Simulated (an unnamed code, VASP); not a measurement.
# Si8N: VASP beside the unnamed code

File INCAR:

```
  PREC = Accurate
  ENCUT = 520
  EDIFF = 1E-7
  ISMEAR = 0
  SIGMA = 0.05
  LREAL = Auto
  LASPH = T
  NELM = 60
  ALGO = Normal
  ISIF = 2
  LWAVE = F
  LCHARG = F
  LDIPOL = T
  IDIPOL = 3
  DIPOL = 0.5 0.5 0.298
  GGA = PE
  IVDW = 12
  NBANDS = 52
```

KPOINTS

```
regular mesh
0
Gamma
  4 4 1
```

File POSCAR:

```
Si8N
1.0
    7.6310340417      0.0000000000      0.0000000000
    0.0000000000      6.3129357835      0.0000000000
    0.0000000000      0.0000000000     23.0318711348
Si N
16 2
Direct
    0.0000000000      0.9369021389      0.1736723854
    0.5000000000      0.9369021389      0.1736723854
    0.0000000000      0.5630978611      0.1736723854
    0.5000000000      0.5630978611      0.1736723854
    0.2500000000      0.4369021389      0.2214950258
    0.7500000000      0.4369021389      0.2214950258
    0.2500000000      0.0630978611      0.2214950258
    0.7500000000      0.0630978611      0.2214950258
    0.2500000000      0.9332664455      0.3177235001
    0.7500000000      0.9332664455      0.3177235001
    0.2500000000      0.5667335545      0.3177235001
    0.7500000000      0.5667335545      0.3177235001
    0.0000000000      0.4266292811      0.3574121741
    0.5000000000      0.4266292811      0.3574121741
    0.0000000000      0.0733707189      0.3574121741
    0.5000000000      0.0733707189      0.3574121741
    0.1250000000      1.1766292811      0.5180591305
    0.1250000000      1.1766292811      0.5658190365
```

Input for the unnamed code:

```yaml
crystal:
  lattice:
    - [7.6310340417, 0.0, 0.0]
    - [0.0, 6.3129357835, 0.0]
    - [0.0, 0.0, 23.0318711348]
  atoms:
    - { symbol: Si, position: [0.0, 0.9369021389, 0.1736723854] }
    - { symbol: Si, position: [0.5, 0.9369021389, 0.1736723854] }
    - { symbol: Si, position: [0.0, 0.5630978611, 0.1736723854] }
    - { symbol: Si, position: [0.5, 0.5630978611, 0.1736723854] }
    - { symbol: Si, position: [0.25, 0.4369021389, 0.2214950258] }
    - { symbol: Si, position: [0.75, 0.4369021389, 0.2214950258] }
    - { symbol: Si, position: [0.25, 0.0630978611, 0.2214950258] }
    - { symbol: Si, position: [0.75, 0.0630978611, 0.2214950258] }
    - { symbol: Si, position: [0.25, 0.9332664455, 0.3177235001] }
    - { symbol: Si, position: [0.75, 0.9332664455, 0.3177235001] }
    - { symbol: Si, position: [0.25, 0.5667335545, 0.3177235001] }
    - { symbol: Si, position: [0.75, 0.5667335545, 0.3177235001] }
    - { symbol: Si, position: [0.0, 0.4266292811, 0.3574121741] }
    - { symbol: Si, position: [0.5, 0.4266292811, 0.3574121741] }
    - { symbol: Si, position: [0.0, 0.0733707189, 0.3574121741] }
    - { symbol: Si, position: [0.5, 0.0733707189, 0.3574121741] }
    - { symbol: "N", position: [0.125, 1.1766292811, 0.5180591305] }
    - { symbol: "N", position: [0.125, 1.1766292811, 0.5658190365] }
basis:
  ecutwfc: 420
kpoints:
  mp_grid: { grid: [4, 4, 1] }
hamiltonian:
  xc: pbe
  pseudopotentials: { kind: paw, paw: { folder: soft_1 } }
  dispersion: d3bj
scf:
  occupations: { method: gaussian, width: 0.05 }
output:
  forces: true
  eigenvalues: true
efield:
  axis: 3
  dipole_correction: true
  ramp_width: 0.04
```

Alike in both runs: task single point; functional PBE; dispersion D3(BJ); k mesh 4 × 4 × 1; occupations gaussian, width 0.05 eV; no spin polarisation.

|  | VASP | unnamed code |
| --- | --- | --- |
| version | VASP 6.6.1 | unnamed code |
| potentials or method | VASP PAW PBE potentials, release 64 (Si, N) | scalar-relativistic, plane waves, PAW |
| plane-wave cutoff (eV) | 520 | 420 |
| valence electrons in the cell | 74 | 74 |

|  | VASP | unnamed code | unnamed code less VASP |
| --- | --- | --- | --- |
| gap on the k mesh at the Fermi level (eV) | none | none | - |
| rms of the force components (eV/Å) | 0.515 | 0.322 | -0.1936 |

Atom by atom the forces differ by 0.346 eV/Å (rms over components). A gap of «none» marks a metal or a gap that the smearing closes. One of these differences is far larger than is usual between the two programs; its cause wasn't traced.

Noted on VASP's run: the standard files for N, O and F lose accuracy on very short bonds.

Run times:

|  | VASP | unnamed code |
| --- | --- | --- |
| wall time | not given | 106 s |
| run on | 1 core | 1 thread |
| processor | Intel Xeon 8259CL | Arm Neoverse N1 |
| launch command | `mpirun -np 1 vasp_std > vasp.out` | `dft run input.yaml --threads 1 --pin off --max-ram 3072MiB --backend cpu --events-out ev --progress --plain --runs-dir out` |

Each run was timed once on a host shared with other jobs, which can slow it. A run may also have computed things that aren't shown. The unnamed code was a development build.
